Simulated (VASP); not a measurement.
# Ti (Cc) in VASP: notebook

The runs below take Ti through single point, with PBE.

Everything below comes from runs of VASP 6.6.1. Logs are shortened: lines on timing, memory, paths and dates and some standing lists are left out, and cuts for length are marked.

### Step 1. The cell of the first run

It takes space group Cc (No. 9, monoclinic). The conventional cell has a = 5.089 Å, b = 2.938 Å, c = 9.301 Å, α = 90.00°, β = 90.00°, γ = 90.00°. Ti (site symmetry 1) has 12 Ti at 2.73 to 3.06 Å within 3.6 Å. Ti (site symmetry 1) has 12 Ti at 2.73 to 3.06 Å within 3.6 Å.

### Step 2. Single point, PBE (atoms displaced along several vibrational modes)

File INCAR:

```
SYSTEM = Ti
  PREC = Accurate
  ENCUT = 520
  EDIFF = 1E-6
  ISMEAR = 0
  SIGMA = 0.15
  LREAL = .False.
  LASPH = .True.
  NELM = 100
  ALGO = Fast
  ISIF = 2
  LWAVE = .False.
  LCHARG = .True.
  GGA = PE
  LELF = .True.
  LVHAR = .True.
  NBANDS = 32
```

File KPOINTS:

```
Automatic mesh
0
Gamma
  18 18 6
  0 0 0
```

File POSCAR:

```
Ti
1.0
    2.9382568836      0.0000000000      0.0000000000
   -1.4691284418      2.5446051040      0.0000000000
    0.0000000000      0.0000000000      9.3011146031
Ti
4
Direct
    0.2649254276      0.6666666667      0.1250000000
    0.4017412391      0.6666666667      0.6250000000
    0.6256219232      0.3333333333      0.3750000000
    0.7077114101      0.3333333333      0.8750000000
```

Potentials or basis: VASP PAW PBE potentials, release 64 (Ti_sv).

On the command line:

```
$ cat potpaw_PBE.64/Ti_sv/POTCAR > POTCAR
$ mpirun -np 1 vasp_std > vasp.out
```

OUTCAR:

```text
SYSTEM = Ti
   PREC = Accurate
   ENCUT = 520
   EDIFF = 1E-6
   ISMEAR = 0
   LREAL = .False.
   LASPH = .True.
   NELM = 100
   ISIF = 2
   GGA = PE

 ion  position               nearest neighbor table
   1  0.265  0.667  0.125-   4 2.73   3 2.84   3 2.88   4 2.90   3 2.92
   2  0.402  0.667  0.625-   3 2.73   4 2.84   4 2.88   3 2.90   4 2.92
   3  0.626  0.333  0.375-   2 2.73   1 2.84   1 2.88   2 2.90   1 2.92
   4  0.708  0.333  0.875-   1 2.73   2 2.84   2 2.88   1 2.90   2 2.92

  LATTYP: Found a hexagonal cell.
 ALAT       =     2.9382568836
 C/A-ratio  =     3.1655212500

  Lattice vectors:

 A1 = (   2.9382568836,   0.0000000000,   0.0000000000)
 A2 = (  -1.4691284418,   2.5446051040,   0.0000000000)
 A3 = (   0.0000000000,   0.0000000000,   9.3011146031)

Analysis of symmetry for initial positions (statically):
=====================================================================
 Subroutine PRICEL returns:
 Original cell was already a primitive cell.

 Routine SETGRP: Setting up the symmetry group for a
 hexagonal supercell.

 Subroutine GETGRP returns: Found  2 space group operations
 (whereof  1 operations were pure point group operations)
 out of a pool of 24 trial point group operations.

The static configuration has the point symmetry C_1 .
 The point group associated with its full space group is C_1h.

Analysis of symmetry for dynamics (positions and initial velocities):
=====================================================================
 Subroutine PRICEL returns:
 Original cell was already a primitive cell.

 Routine SETGRP: Setting up the symmetry group for a
 hexagonal supercell.

 Subroutine GETGRP returns: Found  2 space group operations
 (whereof  1 operations were pure point group operations)
 out of a pool of 24 trial point group operations.

The dynamic configuration has the point symmetry C_1 .
 The point group associated with its full space group is C_1h.

 Subroutine INISYM returns: Found  2 space group operations
 (whereof  1 operations are pure point group operations),
 and found     1 'primitive' translations

----------------------------------------------------------------------------------------

                                     Primitive cell

  volume of cell :      69.5417

  direct lattice vectors                    reciprocal lattice vectors
     2.938256884  0.000000000  0.000000000     0.340337840  0.196494143  0.000000000
    -1.469128442  2.544605104  0.000000000     0.000000000  0.392988287  0.000000000
     0.000000000  0.000000000  9.301114603     0.000000000  0.000000000  0.107513996

  length of vectors
     2.938256884  2.938256884  9.301114603     0.392988287  0.392988287  0.107513996

  position of ions in fractional coordinates (direct lattice)
     0.264925428  0.666666667  0.125000000
     0.401741239  0.666666667  0.625000000
     0.625621923  0.333333333  0.375000000
     0.707711410  0.333333333  0.875000000

  ion indices of the primitive-cell ions
   primitive index   ion index
                 1           1
                 2           2
                 3           3
                 4           4

----------------------------------------------------------------------------------------

 KPOINTS: Automatic mesh

Automatic generation of k-mesh.
 Grid dimensions read from file:
 generate k-points for:   18   18    6

 Generating k-lattice:

  Cartesian coordinates                     Fractional coordinates (reciprocal lattice)
     0.018907658  0.010916341  0.000000000     0.055555556  0.000000000  0.000000000
     0.000000000  0.021832683  0.000000000     0.000000000  0.055555556  0.000000000
     0.000000000  0.000000000  0.017918999     0.000000000  0.000000000  0.166666667

  Length of vectors
     0.021832683  0.021832683  0.017918999

  Shift w.r.t. Gamma in fractional coordinates (k-lattice)
     0.000000000  0.000000000  0.000000000

 Subroutine IBZKPT returns following result:
 ===========================================

 Found    524 irreducible k-points:

 Following reciprocal coordinates:
            Coordinates               Weight
  0.000000  0.000000  0.000000      1.000000
  0.055556  0.000000  0.000000      4.000000
  0.000000  0.055556  0.000000      2.000000
  0.111111  0.000000  0.000000      4.000000
  0.000000  0.111111  0.000000      2.000000
  0.166667 -0.000000  0.000000      4.000000
[... 16 lines left out ...]
 -0.055556  0.166667  0.000000      4.000000
 -0.166667  0.111111  0.000000      4.000000
 [... further k-points ...]
   k-points           NKPTS =    524   k-points in BZ     NKDIM =    524   number of bands    NBANDS=     32
   number of dos      NEDOS =    301   number of ions     NIONS =      4
   total plane-waves  NPLWV =  40320
   dimension x,y,z NGX =    24 NGY =   24 NGZ =   70
   dimension x,y,z NGXF=    48 NGYF=   48 NGZF=  140
   ions per type =               4
   NGX,Y,Z   is equivalent  to a cutoff of  13.58, 13.58, 12.51 a.u.
   NGXF,Y,Z  is equivalent  to a cutoff of  27.16, 27.16, 25.02 a.u.
 SYSTEM =  Ti
   PREC   = accura    normal or accurate (medium, high low for compatibility)
   ISTART =      0    job   : 0-new  1-cont  2-samecut
   ICHARG =      2    charge: 1-file 2-atom 10-const
   ISPIN  =      1    spin polarized calculation?
   LNONCOLLINEAR =      F non collinear calculations
   LSORBIT =      F    spin-orbit coupling
   LASPH  =      T    aspherical Exc in radial PAW
   ENCUT  =  520.0 eV  38.22 Ry    6.18 a.u.   5.46  5.46 17.29*2*pi/ulx,y,z
   NELM   =    100;   NELMIN=  2; NELMDL= -5     # of ELM steps
   EDIFF  = 0.1E-05   stopping-criterion for ELM
   LREAL  =      F    real-space projection
[... 7 lines left out ...]
   TEBEG  =    0.0;   TEEND  =   0.0 temperature during run
   PSTRESS=    0.0 pullay stress
   NELECT =      48.0000    total number of electrons
   NUPDOWN=      -1.0000    fix difference up-down
   EMIN   =  10.00;   EMAX   =-10.00  energy-range for DOS
   EFERMI =   0.00;   METHOD = LEGACY
   ISMEAR =     0;   SIGMA  =   0.15  broadening in eV -4-tet -1-fermi 0-gaus
   EFERMI_NEDOS =   21; number of points for ismear=-14 and -15
   IALGO  =     68    algorithm
   IMIX   =      4    mixing-type and parameters
     AMIX     =   0.40;   BMIX     =  1.00
     AMIX_MAG =   1.60;   BMIX_MAG =  1.00
  volume/ion in A,a.u.               =      17.39       117.32
  Fermi-wavevector in a.u.,A,eV,Ry     =   1.446795  2.734045 28.479911  2.093214
  Thomas-Fermi vector in A             =   2.564823
   LORBIT       =      0    0 simple, 1 ext, 2 COOP (PROOUT), +10 PAW based schemes
   GGA     = PE    functional components
   LHFCALC =     F    Hartree Fock is set to
   AEXX    =    0.0000 exact exchange contribution
   IVDW    =     0    specifies the selected vdW correction
   LEPSILON=     F    determine dielectric tensor
   LRPA    =     F    only Hartree local field effects (RPA)
 non-spin polarized calculation
 RMM-DIIS sequential band-by-band and
 Gauss-broadening in eV      SIGMA  =   0.15
  energy-cutoff  :      520.00
  volume of cell :       69.54
 maximum number of plane-waves:      1919
 NGX is ok and might be reduce to    24

 number of electron      48.0000005 magnetization

 Free energy of the ion-electron system (eV)
  ---------------------------------------------------
  ext. energy  EPLUGINS =         0.00000000
  ---------------------------------------------------
  free energy    TOTEN  =       -31.28471677 eV

  energy without entropy =      -31.23250267  energy(sigma->0) =      -31.25860972

 E-fermi :   8.2784     XC(G=0): -11.4899

 val. band max:        8.2777637434   @ k =   0.1667   0.5000   0.1667
 cond. band min:       8.2800009031   @ k =   0.5000   0.2778   0.1667
 fundamental gap:      0.0022371597
 Fermi energy:         8.2783996797

 k-point     1 :       0.0000    0.0000    0.0000
  band No.  band energies     occupation
      1     -48.5258      2.00000
      2     -48.4593      2.00000
      3     -48.4503      2.00000
      4     -48.3828      2.00000
      5     -25.1187      2.00000
      6     -24.7726      2.00000
[... 24 lines left out ...]
     31       9.6012      0.00000
     32       9.6176      0.00000

 k-point     2 :       0.0556    0.0000    0.0000
  band No.  band energies     occupation
      1     -48.5228      2.00000
      2     -48.4572      2.00000
      3     -48.4482      2.00000
      4     -48.3816      2.00000
      5     -25.1122      2.00000
      6     -24.7746      2.00000
[... 24 lines left out ...]
     31       9.5721      0.00000
     32       9.6666      0.00000

 k-point     3 :       0.0000    0.0556    0.0000
  band No.  band energies     occupation
      1     -48.5228      2.00000
      2     -48.4572      2.00000
      3     -48.4482      2.00000
      4     -48.3816      2.00000
      5     -25.1119      2.00000
      6     -24.7752      2.00000
[... 24 lines left out ...]
     31       9.5930      0.00000
     32       9.6520      0.00000

 k-point     4 :       0.1111    0.0000    0.0000
  band No.  band energies     occupation
      1     -48.5141      2.00000
      2     -48.4512      2.00000
      3     -48.4419      2.00000
      4     -48.3781      2.00000
      5     -25.0933      2.00000
      6     -24.7821      2.00000
[... 24 lines left out ...]
     31       9.6353      0.00000
     32       9.7980      0.00000

 k-point     5 :       0.0000    0.1111    0.0000
  band No.  band energies     occupation
      1     -48.5140      2.00000
      2     -48.4511      2.00000
      3     -48.4419      2.00000
      4     -48.3783      2.00000
      5     -25.0922      2.00000
      6     -24.7845      2.00000
[... 584 lines left out ...]
     31       9.5491      0.00000
     32       9.7816      0.00000

 k-point    22 :       0.1111    0.0556    0.0000
  band No.  band energies     occupation
      1     -48.5057      2.00000
      2     -48.4455      2.00000
      3     -48.4360      2.00000
      4     -48.3750      2.00000
      5     -25.0743      2.00000
      6     -24.7930      2.00000
[... 24 lines left out ...]
     31       9.6247      0.00000
     32       9.7847      0.00000

 k-point    23 :      -0.0556    0.1667    0.0000
  band No.  band energies     occupation
      1     -48.5056      2.00000
      2     -48.4454      2.00000
      3     -48.4361      2.00000
      4     -48.3751      2.00000
      5     -25.0735      2.00000
      6     -24.7948      2.00000
[... 24 lines left out ...]
     31       9.6272      0.00000
     32       9.7746      0.00000

 k-point    24 :      -0.1667    0.1111    0.0000
  band No.  band energies     occupation
      1     -48.5059      2.00000
      2     -48.4455      2.00000
      3     -48.4360      2.00000
      4     -48.3748      2.00000
      5     -25.0758      2.00000
      6     -24.7900      2.00000
[... 24 lines left out ...]
     31       9.6084      0.00000
     32       9.7457      0.00000

 [... further k-points ...]

------------------------ aborting loop because EDIFF is reached ----------------------------------------

  FORCE on cell =-STRESS in cart. coord.  units (eV):
  Direction    XX          YY          ZZ          XY          YZ          ZX
  --------------------------------------------------------------------------------------
  -------------------------------------------------------------------------------------
  Total       -0.2473767     -0.4873678     -0.0418043      0.0000000      0.1469802      0.0000000
  in kB       -5.6993358    -11.2285125     -0.9631322      0.0000000      3.3862908      0.0000000
  external PRESSURE =      -5.9636602 kB  Pullay stress =       0.0000000 kB

 VOLUME and BASIS-vectors are now :
 -----------------------------------------------------------------------------
  energy-cutoff  :      520.00
  volume of cell :       69.54
      direct lattice vectors                 reciprocal lattice vectors
     2.938256884  0.000000000  0.000000000     0.340337840  0.196494143  0.000000000
    -1.469128442  2.544605104  0.000000000     0.000000000  0.392988287  0.000000000
     0.000000000  0.000000000  9.301114603     0.000000000  0.000000000  0.107513996

 POSITION                                       TOTAL-FORCE (eV/Angst)
 -----------------------------------------------------------------------------------
     -0.20100      1.69640      1.16264         0.301065      0.025527      0.085332
      0.20100      1.69640      5.81320        -0.301065      0.025527      0.085332
      1.34853      0.84820      3.48792         0.176210     -0.025527     -0.085332
      1.58973      0.84820      8.13848        -0.176210     -0.025527     -0.085332
 -----------------------------------------------------------------------------------
    total drift:                                0.000000     -0.000003     -0.000020

  FREE ENERGIE OF THE ION-ELECTRON SYSTEM (eV)
  ---------------------------------------------------
  free  energy   TOTEN  =       -31.2847167655 eV

  energy  without entropy=      -31.2325026652  energy(sigma->0) =      -31.25860972
```

It took 1.6 h on 1 thread of Intel Xeon 8259CL, shared host; peak memory 0.86 GiB.

What came out:

```
Free energy            : -31.2847 eV
Pressure               : -0.6 GPa
Largest force          : 0.314 eV/Å
Band gap on the k mesh : zero (bands 24 and 25 overlap by 1.08 eV)
```

Forces on the atoms (eV/Å):
```
Ti   0.301  0.026  0.085
Ti  -0.301  0.026  0.085
Ti   0.176 -0.026 -0.085
Ti  -0.176 -0.026 -0.085
```

Stress tensor (GPa, compression positive):
```
-0.57  0.00  0.00
 0.00 -1.12  0.34
 0.00  0.34 -0.10
```

Caveat: the cell differs from its parent crystal (atoms displaced along several vibrational modes).

### Step 3. Single point, PBE (atoms displaced along several vibrational modes)

File INCAR:

```
SYSTEM = Ti
PREC = Accurate
ENCUT = 520
EDIFF = 1E-6
ISMEAR = 0
SIGMA = 0.15
LREAL = .FALSE.
LASPH = .TRUE.
NELM = 80
ALGO = Fast
ISIF = 2
LWAVE = .FALSE.
LCHARG = .FALSE.
GGA = PE
NBANDS = 32
```

File KPOINTS:

```
Automatic mesh
0
G
  18 18 6
  0 0 0
```

POSCAR, as its differences from that of step 2:

```diff
@@ -10,3 +10,3 @@
     0.4017412391      0.6666666667      0.6250000000
-    0.6256219232      0.3333333333      0.3750000000
-    0.7077114101      0.3333333333      0.8750000000
+    0.6119403421      0.3333333333      0.3750000000
+    0.7213929913      0.3333333333      0.8750000000
```

Potentials or basis: VASP PAW PBE potentials, release 64 (Ti_sv).

On the command line:

```
$ cat potpaw_PBE.64/Ti_sv/POTCAR > POTCAR
$ mpirun -np 1 vasp_std > vasp.out
```

Wall time 1.7 h (1 thread of Intel Xeon 8259CL, shared host); peak memory 0.86 GiB.

It converged, with:

```yaml
Free_energy: -31.2682 eV
Pressure: -0.4 GPa
Largest_force: 0.319 eV/Å
Band_gap_on_the_k_mesh: zero (bands 24 and 25 overlap by 1.09 eV)
```

Forces on the atoms (eV/Å):
```
Ti   0.296  0.030  0.114
Ti  -0.296  0.030  0.114
Ti   0.234 -0.030 -0.114
Ti  -0.234 -0.030 -0.114
```

Stress tensor (GPa, compression positive):
```
-0.36  0.00  0.00
 0.00 -0.98  0.45
 0.00  0.45  0.25
```

Levels at points of the mesh, in eV from the Fermi level:
| k point | band 20 | band 21 | band 22 | band 23 | band 24 | band 25 | band 26 | band 27 | band 28 | band 29 |
| --- | --- | --- | --- | --- | --- | --- | --- | --- | --- | --- |
| (0.00, 0.00, 0.00) | -2.60 | 0.04 | 0.11 | 0.50 | 0.73 | 0.74 | 0.79 | 0.85 | 0.86 | 0.96 |
| (0.50, 0.00, 0.00) | -2.08 | -1.81 | -0.83 | -0.77 | -0.48 | 0.42 | 0.58 | 1.08 | 1.42 | 1.69 |
| (0.00, 0.50, 0.00) | -2.03 | -1.76 | -0.96 | -0.67 | -0.56 | 0.66 | 0.76 | 0.86 | 1.39 | 1.42 |
| (0.00, 0.00, 0.50) | -2.96 | 0.19 | 0.19 | 0.50 | 0.50 | 0.68 | 0.68 | 0.81 | 0.81 | 1.07 |
| (0.50, 0.00, 0.50) | -2.03 | -1.24 | -1.04 | -0.98 | -0.73 | 0.62 | 0.71 | 0.99 | 1.19 | 1.26 |
| (0.00, 0.50, 0.50) | -2.08 | -1.06 | -1.06 | -0.96 | -0.96 | 0.57 | 0.57 | 1.37 | 1.37 | 1.45 |

Caveat: the cell differs from its parent crystal (atoms displaced along several vibrational modes).
